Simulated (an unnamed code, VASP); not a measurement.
In4Sb3As: VASP beside the unnamed code

Contents of POSCAR:

```
In4Sb3As
1.0
   -3.2866450109      3.2866450109      6.5646693307
    3.2866450109     -3.2866450109      6.5646693307
    3.2866450109      3.2866450109     -6.5646693307
As In Sb
1 4 3
Direct
    0.0000000000      0.0000000000      0.0000000000
    0.6407753707      0.6407753707      0.5231031642
    0.8823277936      0.3592246293      0.0000000000
    0.1176722064      0.1176722064      0.4768968358
    0.3592246293      0.8823277936      0.0000000000
    0.2500000000      0.7500000000      0.5000000000
    0.5000000000      0.5000000000      0.0000000000
    0.7500000000      0.2500000000      0.5000000000
```

File INCAR.step1:

```
SYSTEM = In4Sb3As
ALGO = Normal
EDIFF = 1E-4
ENCUT = 520
GGA = PE
ISMEAR = -1
LASPH = .TRUE.
LCHARG = .FALSE.
LREAL = .FALSE.
LWAVE = .TRUE.
NBANDS = 46
NELM = 80
PREC = Accurate
SIGMA = 0.02
```

INCAR.step2

```
SYSTEM = In4Sb3As
ALGO = Normal
EDIFF = 1E-7
ENCUT = 520
ISIF = 2
ISMEAR = -1
ISTART = 1
LASPH = .TRUE.
LCHARG = .FALSE.
LMIXTAU = .TRUE.
LREAL = .FALSE.
LWAVE = .FALSE.
METAGGA = R2SCAN
NBANDS = 46
NELM = 80
PREC = Accurate
SIGMA = 0.02
```

Contents of KPOINTS:

```
k-points
0
G
  6 6 6
  0 0 0
```

Input for the unnamed code:

```yaml
crystal:
  lattice:
    - [-3.2866450109, 3.2866450109, 6.5646693307]
    - [3.2866450109, -3.2866450109, 6.5646693307]
    - [3.2866450109, 3.2866450109, -6.5646693307]
  atoms:
    - { symbol: As, position: [0.0, 0.0, 0.0] }
    - { symbol: In, position: [0.6407753707, 0.6407753707, 0.5231031642] }
    - { symbol: Sb, position: [0.25, 0.75, 0.5] }
    - { symbol: In, position: [0.8823277936, 0.3592246293, 0.0] }
    - { symbol: Sb, position: [0.5, 0.5, 0.0] }
    - { symbol: In, position: [0.1176722064, 0.1176722064, 0.4768968358] }
    - { symbol: Sb, position: [0.75, 0.25, 0.5] }
    - { symbol: In, position: [0.3592246293, 0.8823277936, 0.0] }
kpoints:
  mp_grid: { grid: [6, 6, 6] }
hamiltonian:
  xc: r2scan
scf:
  occupations: { method: fermi_dirac, width: 0.02 }
  n_extra_bands: 6
output:
  forces: true
  stress: true
  eigenvalues: true
```

Alike in both runs: task single point; functional r2SCAN; k mesh 6 × 6 × 6; occupations fermi-dirac, width 0.02 eV; no spin polarisation.

|  | VASP | unnamed code |
| --- | --- | --- |
| version | VASP 6.6.1 | unnamed code |
| potentials or method | VASP PAW PBE potentials, release 64 (As, In_d, Sb) | plane waves, PAW |
| plane-wave cutoff (eV) | 520 | 500 |
| valence electrons in the cell | 72 | 112 |

```tsv
	VASP	unnamed code	unnamed code less VASP
pressure (GPa)	-2.4	-2.4	+0.01
rms of the force components (eV/Å)	0.006	0.006	+0.0003
```

VASP's potentials were made for PBE, not for r2SCAN. With one functional, cell and mesh, what is left measures potentials, basis and numerics. VASP's potentials hold 72 valence electrons a cell and the unnamed code's 112, so a difference there can come from the potentials and not from the codes.

Spin-orbit coupling is off throughout.

Time and hardware:

|  | VASP | unnamed code |
| --- | --- | --- |
| wall time | not given | 56 s |
| run on | 1 core | 2 threads |
| processor | Intel Xeon 8259CL | Arm Neoverse V2 |
| launch command | `mpirun -np 1 vasp_std > vasp.out` | `dft run input.yaml --threads 2 --pin off --max-ram 3686MiB --backend cpu --events-out ev --progress --plain --runs-dir out` |

Each run was timed once on a host shared with other jobs, which can slow it. A time includes anything else that the run computed. The unnamed code was a development build.
